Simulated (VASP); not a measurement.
Input of a VASP 6.6.1 run:

The input INCAR:

```
ALGO = Normal
EDIFF = 1E-6
ENCUT = 520
GGA = CA
ISIF = 2
ISMEAR = 0
ISPIN = 2
LASPH = T
LCHARG = F
LMAXMIX = 6
LORBIT = 11
LREAL = F
LWAVE = F
MAGMOM = 0.05 0
NBANDS = 20
NELM = 150
PREC = Accurate
SIGMA = 0.05
```

File KPOINTS:

```
k-points
0
Gamma
  10 10 10
```

POSCAR

```
PaSb
1.0
    3.7172142772      0.0000000000      0.0000000000
    0.0000000000      3.7172142772      0.0000000000
    0.0000000000      0.0000000000      3.7172142772
Pa Sb
1 1
Direct
    0.0000000000      0.0000000000      0.0000000000
    0.5000000000      0.5000000000      0.5000000000
```

Potentials or basis: VASP PAW LDA potentials, release 64 (Pa, Sb).

Launch:

```bash
$ cat potpaw_LDA.64/Pa/POTCAR potpaw_LDA.64/Sb/POTCAR > POTCAR
$ mpirun -np 1 vasp_std > vasp.out
```

What does it give for the pressure?

-5.7 GPa.

Predict the net moment.

0.00 μB per cell.

Predict the band gap on the k mesh.

zero (filled and empty bands overlap).

Caveat: the cell stands under tension; spin-orbit coupling is left out, which moves the levels of the heavy elements.

Cost: the LDA single point behind this (2 atoms in its input) took 52 s (wall time) on one MPI rank of AMD EPYC 9R45 (Zen 5). The host was shared with other jobs, which can slow a run.
